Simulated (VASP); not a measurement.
**LiH: single point with PBE**

The system is LiH.

```
Li H
1.0
     0.00000    2.00862    2.00862
     2.00862    0.00000    2.00862
     2.00862    2.00862    0.00000
Li H
1 1
Direct
  0.02174 0.97987 0.99882
  0.50724 0.50234 0.49166
```

```yaml
Program: VASP 6.6.1
Task: single point
Functional: PBE
Potentials_or_basis: VASP PAW PBE potentials, release 64 (Li_sv, H)
Cutoff: 520 eV
k_mesh: 10 × 10 × 10
Occupations: gaussian, width 0.1 eV
Spin: no spin polarisation
```

```
Largest force          : 0.060 eV/Å
Band gap on the k mesh : 2.99 eV
```

Forces on the atoms (eV/Å):
```
Li   0.033 -0.047  0.017
H   -0.033  0.047 -0.017
```

Levels at points of the mesh, in eV from the valence-band top:
```tsv
k point	band 1	band 2	band 3	band 4	band 5	band 6	band 7
(0.00, 0.00, 0.00)	-44.29	-5.41	15.94	17.82	17.83	17.92	22.52
(0.50, 0.00, 0.00)	-44.25	-2.61	4.90	13.62	16.43	16.44	19.02
(0.00, 0.50, 0.00)	-44.25	-2.60	4.89	13.62	16.44	16.44	19.02
(0.00, 0.00, 0.50)	-44.25	-2.61	4.91	13.61	16.43	16.44	19.03
(0.50, 0.50, 0.50)	-44.25	-2.61	4.91	13.61	16.44	16.44	19.03
(0.50, 0.50, 0.00)	-44.23	0.00	2.99	10.78	10.79	13.93	17.20
(0.00, 0.50, 0.50)	-44.23	0.00	3.00	10.78	10.79	13.94	17.20
(0.50, 0.00, 0.50)	-44.23	-0.01	3.01	10.78	10.79	13.94	17.19
```

Wall time 46 s on 1 thread of Intel(R) Xeon(R) Platinum 8259CL CPU @ 2.50GHz (Skylake/Cascade Lake), on a shared host, peak memory 0.18 GiB.

 A k mesh can miss the band edges.
